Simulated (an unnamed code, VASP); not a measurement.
**CuO: VASP beside the unnamed code**

The input INCAR:

```
SYSTEM = CuO
PREC     = Accurate       ! precision mode
ENCUT    = 820            ! plane-wave cutoff, eV
EDIFF    = 1E-6           ! SCF threshold, eV
ISMEAR   = -1             ! smearing method
SIGMA    = 0.05           ! smearing width, eV
LREAL    = .False.        ! projectors in reciprocal space
LASPH    = .True.         ! aspherical terms in the spheres
NELM     = 200            ! most SCF steps
ALGO     = Normal         ! electronic algorithm
ISIF     = 2              ! what is computed and relaxed
LWAVE    = .False.        ! write WAVECAR
LCHARG   = .True.         ! write CHGCAR
LMAXMIX  = 4              ! l up to which the mixer works
LDAU     = .True.         ! DFT+U
LDAUTYPE = 2            
LDAUL    = 2 -1           ! shell
LDAUU    = 4 0            ! U, eV
LDAUJ    = 0 0          
LDAUPRINT= 1            
GGA      = PE             ! functional
LELF     = .True.         ! ELF
LVHAR    = .True.       
NBANDS   = 33             ! bands
GGA_COMPAT= .False.
```

File KPOINTS:

```
Automatic mesh
0
Gamma
  9 9 5
  0 0 0
```

POSCAR

```
CuO
1.0
    3.2880244300      0.0000000000      0.0000000000
   -1.6440122100      2.8475126800      0.0000000000
    0.0000000000      0.0000000000      5.3850248600
Cu O
2 2
Direct
    0.6666666667      0.3333333333      0.0000000000
    0.3333333333      0.6666666667      0.5000000000
    0.6666666667      0.3333333333      0.6252000000
    0.3333333333      0.6666666667      0.1252000000
```

The input input.yaml:

```yaml
crystal:
  lattice:
    - [3.28802443, 0.0, 0.0]
    - [-1.64401221, 2.84751268, 0.0]
    - [0.0, 0.0, 5.38502486]
  atoms:
    - { symbol: Cu, position: [0.6666666667, 0.3333333333, 0.0] }
    - { symbol: Cu, position: [0.3333333333, 0.6666666667, 0.5] }
    - { symbol: O, position: [0.6666666667, 0.3333333333, 0.6252] }
    - { symbol: O, position: [0.3333333333, 0.6666666667, 0.1252] }
hamiltonian:
  xc: pbe
  pseudopotentials: { kind: paw }
  hubbard: { sites: [{ species: Cu, l: d, u_eff: 4.0 }] }
kpoints:
  mp_grid: { grid: [9, 9, 5] }
  band_path:
    path:
      - [[0.0, 0.0, 0.0], [0.5, 0.0, 0.0], [0.3333333333, 0.3333333333, 0.0], [0.0, 0.0, 0.0], [0.0, 0.0, 0.5], [0.5, 0.0, 0.5], [0.3333333333, 0.3333333333, 0.5], [0.0, 0.0, 0.5]]
      - [[0.5, 0.0, 0.5], [0.5, 0.0, 0.0]]
      - [[0.3333333333, 0.3333333333, 0.0], [0.3333333333, 0.3333333333, 0.5]]
    npoints: 14
scf:
  occupations: { method: fermi_dirac, width: 0.05 }
  n_extra_bands: 10
output:
  forces: true
  stress: true
  eigenvalues: true
  fatbands: true
  write_density: true
  write_potential: true
  elf: true
  volumetric_format: npy
```

Alike in both runs: functional PBE; k mesh 9 × 9 × 5; occupations fermi-dirac, width 0.05 eV; no spin polarisation; Hubbard terms Cu d U = 4.0 eV.

|  | VASP | unnamed code |
| --- | --- | --- |
| version | VASP 6.6.1 | unnamed code |
| potentials or method | VASP PAW PBE potentials, release 64 (Cu_sv_GW, O) | unnamed-code PAW |
| plane-wave cutoff (eV) | 820 | 420 |
| valence electrons in the cell | 50 | 50 |
| task | single point | band structure |

```csv
,VASP,unnamed code,unnamed code less VASP
gap on the k mesh at the Fermi level (eV),none,none,-
pressure (GPa),-9.6,-7.1,+2.48
"traceless stress, the component that is largest in VASP (GPa)",1.22,1.24,+0.021
rms of the force components (eV/Å),0.025,0.040,+0.0151
```

The programs project onto different local orbitals, so the same U acts differently, and such runs can settle in different states. Atom by atom the forces differ by 0.015 eV/Å (rms over components). A gap of «none» marks a metal or a gap that the smearing closes.

Time and hardware:

- unnamed code: 14 s of wall time on 2 threads of an Arm Neoverse V1, started by `dft run input.yaml --threads 2 --pin off --max-ram 5632MiB --backend cpu --events-out ev --progress --plain --runs-dir out`.

Each run was timed once on a shared host, so it is rough. A run may also have computed things that aren't shown. The unnamed code was a development build.
